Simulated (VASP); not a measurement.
# Ge2CN4 (Pm) in VASP: single point with r2SCAN

Aim: the single point of Ge2CN4 with r2SCAN.

Everything below comes from runs of VASP 6.6.1. Logs are shortened: lines on timing, memory, paths and dates and some standing lists are left out, and cuts for length are marked.

## Step 1: The cell of the first run

It takes space group Pm (No. 6, monoclinic). The conventional cell has a = 7.313 Å, b = 2.924 Å, c = 7.394 Å, α = 90.00°, β = 116.97°, γ = 90.00°. Within 2.3 Å of Ge (site symmetry m) lie 4 N at 1.76 to 1.84 Å. Ge (site symmetry m) has 5 N at 1.83 to 2.41 Å within 2.5 Å. Within 2.4 Å of Ge (site symmetry m) lie 4 N at 1.77 to 1.86 Å. Within 2.4 Å of Ge (site symmetry m) lie 4 N at 1.84 to 1.93 Å. C (site symmetry m) has 4 N at 1.39 to 1.75 Å within 1.9 Å. Within 1.9 Å of C (site symmetry m) lie 4 N at 1.42 to 1.71 Å. Within 1.9 Å of N (site symmetry m) lie 2 C at 1.43 to 1.44 Å and 1 Ge at 1.84 Å. N (site symmetry m) has 3 Ge at 1.80 to 1.84 Å within 2.4 Å.

## Step 2: Single point, r2SCAN

POSCAR

```
Ge2CN4
1.0
    7.6880180720      0.0000000000     -0.0461851873
    0.0000000000      2.9236823969      0.0000000000
   -3.8841505907      0.0000000000      6.2917401645
Ge C N
4 2 8
Direct
    0.5830726418      0.5000000000      0.8300728002
    0.8527662933      0.0000000000      0.2671714562
    0.7910808498      0.0000000000      0.6227473109
    0.3753709373      0.0000000000      0.1503609322
    0.2169243394      0.5000000000      0.4174159422
    0.1832984261      0.5000000000      0.7407131295
    0.3025731384      0.5000000000      0.6430195020
    0.6556015721      0.0000000000      0.3360928641
    0.7546735497      0.5000000000      0.7348857460
    0.6407417120      0.0000000000      0.9855560307
    0.0468022076      0.0000000000      0.6513982132
    1.0042349060      0.5000000000      0.2850915917
    0.3091951352      0.0000000000      0.3682134885
    0.2836642911      0.5000000000     -0.0327390073
```

INCAR.step1

```
PREC     = Accurate       # precision mode
ENCUT    = 520            # plane-wave cutoff, eV
ISMEAR   = 0              # smearing method
SIGMA    = 0.01           # smearing width, eV
LREAL    = False          # projectors in reciprocal space
LASPH    = True           # aspherical terms in the spheres
NELM     = 60             # most SCF steps
NBANDS   = 65             # bands
GGA      = PE             # functional
ALGO     = Normal         # electronic algorithm
EDIFF    = 1E-4           # SCF threshold, eV
LWAVE    = True           # write WAVECAR
LCHARG   = False          # write CHGCAR
```

INCAR.step2

```
PREC     = Accurate       # precision mode
ENCUT    = 520            # plane-wave cutoff, eV
EDIFF    = 1E-6           # SCF threshold, eV
ISMEAR   = 0              # smearing method
SIGMA    = 0.01           # smearing width, eV
LREAL    = False          # projectors in reciprocal space
LASPH    = True           # aspherical terms in the spheres
NELM     = 60             # most SCF steps
ALGO     = Normal         # electronic algorithm
ISIF     = 2              # what is computed and relaxed
LWAVE    = False          # write WAVECAR
LCHARG   = True           # write CHGCAR
METAGGA  = R2SCAN         # meta-GGA
LMIXTAU  = True         
LELF     = True           # ELF
LVHAR    = True         
NBANDS   = 65             # bands
ISTART   = 1
```

KPOINTS

```
Automatic mesh
0
Gamma
  4 8 4
```

Potentials or basis: VASP PAW PBE potentials, release 64 (Ge_d, C, N).

Run with:

```bash
> cat potpaw_PBE.64/Ge_d/POTCAR potpaw_PBE.64/C/POTCAR potpaw_PBE.64/N/POTCAR > POTCAR
> cp INCAR.step1 INCAR
> mpirun -np 1 vasp_std > vasp.out
> cp INCAR.step2 INCAR
> mpirun -np 1 vasp_std > vasp.out
```

OUTCAR:

```text
PREC = Accurate
   ENCUT = 520
   EDIFF = 1E-6
   ISMEAR = 0
   LREAL = False
   LASPH = True
   NELM = 60
   ISIF = 2
   METAGGA = R2SCAN
   ISTART = 1

 ion  position               nearest neighbor table
   1  0.583  0.500  0.830-  10 1.76  10 1.76   9 1.79   7 1.84
   2  0.853  0.000  0.267-  12 1.83  12 1.83   8 1.84  10 1.84   3 2.91
   3  0.791  0.000  0.623-   9 1.77   9 1.77   8 1.80  11 1.86   2 2.91
   4  0.375  0.000  0.150-   8 1.84  14 1.86  14 1.86  13 1.93
   5  0.217  0.500  0.417-  12 1.39   7 1.43  13 1.75  13 1.75
   6  0.183  0.500  0.741-  14 1.42   7 1.44  11 1.71  11 1.71
   7  0.303  0.500  0.643-   5 1.43   6 1.44   1 1.84
   8  0.656  0.000  0.336-   3 1.80   2 1.84   4 1.84
   9  0.755  0.500  0.735-   3 1.77   3 1.77   1 1.79
  10  0.641  0.000  0.986-   1 1.76   1 1.76   2 1.84
  11  0.047  0.000  0.651-   6 1.71   6 1.71   3 1.86
  12  0.004  0.500  0.285-   5 1.39   2 1.83   2 1.83
  13  0.309  0.000  0.368-   5 1.75   5 1.75   4 1.93
  14  0.284  0.500  0.967-   6 1.42   4 1.86   4 1.86

  LATTYP: Found a simple monoclinic cell.
 ALAT       =     7.3127535709
 B/A-ratio  =     0.3998059511
 C/A-ratio  =     1.0111230366
 COS(beta)  =    -0.4534876621

  Lattice vectors:

 A1 = (   3.8038674813,   0.0000000000,   6.2455549772)
 A2 = (   0.0000000000,  -2.9236823969,   0.0000000000)
 A3 = (   3.8841505907,   0.0000000000,  -6.2917401645)

Analysis of symmetry for initial positions (statically):
=====================================================================
 Subroutine PRICEL returns:
 Original cell was already a primitive cell.

 Routine SETGRP: Setting up the symmetry group for a
 simple monoclinic supercell.

 Subroutine GETGRP returns: Found  2 space group operations
 (whereof  2 operations were pure point group operations)
 out of a pool of  4 trial point group operations.

The static configuration has the point symmetry C_1h.

Analysis of symmetry for dynamics (positions and initial velocities):
=====================================================================
 Subroutine PRICEL returns:
 Original cell was already a primitive cell.

 Routine SETGRP: Setting up the symmetry group for a
 simple monoclinic supercell.

 Subroutine GETGRP returns: Found  2 space group operations
 (whereof  2 operations were pure point group operations)
 out of a pool of  4 trial point group operations.

The dynamic configuration has the point symmetry C_1h.

 Subroutine INISYM returns: Found  2 space group operations
 (whereof  2 operations are pure point group operations),
 and found     1 'primitive' translations

----------------------------------------------------------------------------------------

                                     Primitive cell

  volume of cell :     140.8970

  direct lattice vectors                    reciprocal lattice vectors
     7.688018072  0.000000000 -0.046185187     0.130556722  0.000000000  0.080598047
     0.000000000  2.923682397  0.000000000     0.000000000  0.342034416  0.000000000
    -3.884150591  0.000000000  6.291740165     0.000958365  0.000000000  0.159530179

  length of vectors
     7.688156798  2.923682397  7.394093596     0.153431101  0.342034416  0.159533058

  position of ions in fractional coordinates (direct lattice)
     0.583072642  0.500000000  0.830072800
     0.852766293  0.000000000  0.267171456
     0.791080850  0.000000000  0.622747311
     0.375370937  0.000000000  0.150360932
     0.216924339  0.500000000  0.417415942
     0.183298426  0.500000000  0.740713130
     0.302573138  0.500000000  0.643019502
     0.655601572  0.000000000  0.336092864
     0.754673550  0.500000000  0.734885746
     0.640741712  0.000000000  0.985556031
     0.046802208  0.000000000  0.651398213
     0.004234906  0.500000000  0.285091592
     0.309195135  0.000000000  0.368213488
     0.283664291  0.500000000  0.967260993

  ion indices of the primitive-cell ions
   primitive index   ion index
                 1           1
                 2           2
                 3           3
                 4           4
                 5           5
                 6           6
                 7           7
                 8           8
                 9           9
                10          10
                11          11
                12          12
                13          13
                14          14

----------------------------------------------------------------------------------------

 KPOINTS: Automatic mesh

Automatic generation of k-mesh.
 Grid dimensions read from file:
 generate k-points for:    4    8    4

 Generating k-lattice:

  Cartesian coordinates                     Fractional coordinates (reciprocal lattice)
     0.032639180  0.000000000  0.020149512     0.250000000  0.000000000  0.000000000
     0.000000000  0.042754302  0.000000000     0.000000000  0.125000000  0.000000000
     0.000239591  0.000000000  0.039882545     0.000000000  0.000000000  0.250000000

  Length of vectors
     0.038357775  0.042754302  0.039883264

  Shift w.r.t. Gamma in fractional coordinates (k-lattice)
     0.000000000  0.000000000  0.000000000

 Subroutine IBZKPT returns following result:
 ===========================================

 Found     50 irreducible k-points:

 Following reciprocal coordinates:
            Coordinates               Weight
  0.000000  0.000000  0.000000      1.000000
  0.250000  0.000000 -0.000000      2.000000
  0.500000  0.000000 -0.000000      1.000000
  0.000000  0.125000  0.000000      2.000000
  0.250000  0.125000 -0.000000      4.000000
  0.500000  0.125000 -0.000000      2.000000
[... 16 lines left out ...]
 -0.250000  0.125000  0.250000      4.000000
  0.000000  0.250000  0.250000      4.000000
 [... further k-points ...]
   k-points           NKPTS =     50   k-points in BZ     NKDIM =     50   number of bands    NBANDS=     65
   number of dos      NEDOS =    301   number of ions     NIONS =     14
   total plane-waves  NPLWV =  80640
   dimension x,y,z NGX =    60 NGY =   24 NGZ =   56
   dimension x,y,z NGXF=   120 NGYF=   48 NGZF=  112
   ions per type =               4   2   8
   NGX,Y,Z   is equivalent  to a cutoff of  12.97, 13.65, 12.59 a.u.
   NGXF,Y,Z  is equivalent  to a cutoff of  25.95, 27.29, 25.18 a.u.
 SYSTEM =  unknown system
   PREC   = accura    normal or accurate (medium, high low for compatibility)
   ISTART =      1    job   : 0-new  1-cont  2-samecut
   ICHARG =      0    charge: 1-file 2-atom 10-const
   ISPIN  =      1    spin polarized calculation?
   LNONCOLLINEAR =      F non collinear calculations
   LSORBIT =      F    spin-orbit coupling
   LASPH  =      T    aspherical Exc in radial PAW
   ENCUT  =  520.0 eV  38.22 Ry    6.18 a.u.  14.29  5.44 13.75*2*pi/ulx,y,z
   NELM   =     60;   NELMIN=  2; NELMDL=  0     # of ELM steps
   EDIFF  = 0.1E-05   stopping-criterion for ELM
   LREAL  =      F    real-space projection
   EDIFFG = 0.1E-04   stopping-criterion for IOM
   NSW    =      0    number of steps for IOM
   IBRION =     -1    ionic relax: 0-MD 1-quasi-New 2-CG
   NFREE  =      0    steps in history (QN), initial steepest desc. (CG)
   ISIF   =      2    stress and relaxation
   ISYM   =      2    0-nonsym 1-usesym 2-fastsym
   POTIM  = 0.5000    time-step for ionic-motion
   TEBEG  =    0.0;   TEEND  =   0.0 temperature during run
   PSTRESS=    0.0 pullay stress
   NELECT =     104.0000    total number of electrons
   NUPDOWN=      -1.0000    fix difference up-down
   EMIN   =  10.00;   EMAX   =-10.00  energy-range for DOS
   EFERMI =   0.00;   METHOD = LEGACY
   ISMEAR =     0;   SIGMA  =   0.01  broadening in eV -4-tet -1-fermi 0-gaus
   EFERMI_NEDOS =   21; number of points for ismear=-14 and -15
   IALGO  =     38    algorithm
   IMIX   =      4    mixing-type and parameters
     AMIX     =   0.40;   BMIX     =  1.00
     AMIX_MAG =   1.60;   BMIX_MAG =  1.00
  volume/ion in A,a.u.               =      10.06        67.92
  Fermi-wavevector in a.u.,A,eV,Ry     =   1.479513  2.795874 29.782580  2.188958
  Thomas-Fermi vector in A             =   2.593661
   LORBIT       =      0    0 simple, 1 ext, 2 COOP (PROOUT), +10 PAW based schemes
   METAGGA = R2SCAN    functional components
   LHFCALC =     F    Hartree Fock is set to
   AEXX    =    0.0000 exact exchange contribution
   IVDW    =     0    specifies the selected vdW correction
   LEPSILON=     F    determine dielectric tensor
   LRPA    =     F    only Hartree local field effects (RPA)
 non-spin polarized calculation
 Gauss-broadening in eV      SIGMA  =   0.01
  energy-cutoff  :      520.00
  volume of cell :      140.90
 maximum number of plane-waves:      3826
 NGX is ok and might be reduce to    60
   NGX = 29   NGY = 11   NGZ = 27

 number of electron     104.0000021 magnetization

 Free energy of the ion-electron system (eV)
  ---------------------------------------------------
  ext. energy  EPLUGINS =         0.00000000
  ---------------------------------------------------
  free energy    TOTEN  =      -143.74092496 eV

  energy without entropy =     -143.74092496  energy(sigma->0) =     -143.74092496

 E-fermi :   5.8026     XC(G=0): -12.3863

 val. band max:        5.7448043686   @ k =   0.2500   0.0000   0.2500
 cond. band min:       7.2617169083   @ k =   0.0000   0.0000   0.0000
 fundamental gap:      1.5169125397
 Fermi energy:         5.8025608085

 k-point     1 :       0.0000    0.0000    0.0000
  band No.  band energies     occupation
      1     -19.8758      2.00000
      2     -19.7148      2.00000
      3     -19.6856      2.00000
      4     -19.6201      2.00000
      5     -19.5709      2.00000
      6     -19.5560      2.00000
[... 1597 lines left out ...]
     63      13.7352      0.00000
     64      14.0782      0.00000

 [... further k-points ...]

 [bands above 64 left out]

------------------------ aborting loop because EDIFF is reached ----------------------------------------

  FORCE on cell =-STRESS in cart. coord.  units (eV):
  Direction    XX          YY          ZZ          XY          YZ          ZX
  --------------------------------------------------------------------------------------
  -------------------------------------------------------------------------------------
  Total        0.6682540      0.5398933      0.6631193      0.0000000      0.0000000     -0.0090953
  in kB        7.5988939      6.1392706      7.5405062      0.0000000      0.0000000     -0.1034249
  external PRESSURE =       7.0928902 kB  Pullay stress =       0.0000000 kB

 VOLUME and BASIS-vectors are now :
 -----------------------------------------------------------------------------
  energy-cutoff  :      520.00
  volume of cell :      140.90
      direct lattice vectors                 reciprocal lattice vectors
     7.688018072  0.000000000 -0.046185187     0.130556722  0.000000000  0.080598047
     0.000000000  2.923682397  0.000000000     0.000000000  0.342034416  0.000000000
    -3.884150591  0.000000000  6.291740165     0.000958365  0.000000000  0.159530179

 POSITION                                       TOTAL-FORCE (eV/Angst)
 -----------------------------------------------------------------------------------
      1.25855      1.46184      5.19567        -0.012944      0.000000      0.006169
      5.51835      0.00000      1.64159        -0.003470      0.000000      0.031495
      3.66300      0.00000      3.88163         0.000423      0.000000      0.013690
      2.30183      0.00000      0.92870        -0.011355      0.000000      0.007639
      0.04641      1.46184      2.61625         0.093375      0.000000     -0.023880
     -1.46784      1.46184      4.65191        -0.046631      0.000000     -0.031146
     -0.17140      1.46184      4.03174         0.019281      0.000000      0.008878
      3.73484      0.00000      2.08433        -0.011114      0.000000     -0.017988
      2.94754      1.46184      4.58886         0.006436      0.000000      0.019658
      1.09799      0.00000      6.17127        -0.022656      0.000000      0.009166
     -2.17031      0.00000      4.09627         0.029669      0.000000     -0.009720
     -1.07478      1.46184      1.79353        -0.019072      0.000000     -0.047038
      0.94690      0.00000      2.30242        -0.012953      0.000000      0.017418
     -1.57617      1.46184      6.07265        -0.008989      0.000000      0.015657
 -----------------------------------------------------------------------------------
    total drift:                               -0.009606      0.000000      0.013743

  FREE ENERGIE OF THE ION-ELECTRON SYSTEM (eV)
  ---------------------------------------------------
  free  energy   TOTEN  =      -143.7409249573 eV

  energy  without entropy=     -143.7409249573  energy(sigma->0) =     -143.74092496
```

It took 36 min on 1 thread of Oxide Virtual Turin-like, shared host; peak memory 0.49 GiB.

What came out:

```
Free energy            : -143.7409 eV
Pressure               : 0.7 GPa
Largest force          : 0.096 eV/Å
Band gap on the k mesh : 1.52 eV (least direct gap 1.54 eV)
```

Forces in eV/Å, atoms in the order of the input:
```
Ge  -0.013  0.000  0.006
Ge  -0.003  0.000  0.031
Ge   0.000  0.000  0.014
Ge  -0.011  0.000  0.008
C    0.093  0.000 -0.024
C   -0.047  0.000 -0.031
N    0.019  0.000  0.009
N   -0.011  0.000 -0.018
N    0.006  0.000  0.020
N   -0.023  0.000  0.009
N    0.030  0.000 -0.010
N   -0.019  0.000 -0.047
N   -0.013  0.000  0.017
N   -0.009  0.000  0.016
```

Stress tensor (GPa, compression positive):
```
 0.76  0.00 -0.01
 0.00  0.61  0.00
-0.01  0.00  0.75
```

Levels at points of the mesh, in eV from the valence-band top:
```csv
k point,band 48,band 49,band 50,band 51,band 52,band 53,band 54,band 55,band 56,band 57
"(0.00, 0.00, 0.00)",-0.93,-0.52,-0.36,-0.30,-0.03,1.52,1.87,3.83,4.63,5.22
"(0.50, 0.00, 0.00)",-1.36,-0.96,-0.34,-0.29,-0.01,1.88,2.15,4.51,4.96,5.36
"(0.00, 0.50, 0.00)",-1.50,-1.46,-1.38,-1.35,-1.00,3.48,4.33,5.04,5.20,6.24
"(0.50, 0.50, 0.00)",-1.66,-1.62,-1.33,-1.27,-0.72,3.48,4.27,4.69,5.56,5.63
"(0.00, 0.00, 0.50)",-1.41,-1.08,-0.35,-0.32,0.00,1.69,2.01,4.64,4.99,5.05
"(0.50, 0.00, 0.50)",-1.56,-1.11,-0.35,-0.28,-0.02,1.70,2.37,4.25,5.09,5.22
"(0.00, 0.50, 0.50)",-1.67,-1.55,-1.08,-0.91,-0.74,3.42,4.56,5.40,5.42,5.88
"(0.50, 0.50, 0.50)",-1.57,-1.53,-1.38,-1.19,-0.44,3.44,4.28,4.80,5.49,6.14
```

Caveat: the PAW data sets were made with another functional, which shifts forces and pressure a little. A k mesh can miss the band edges.
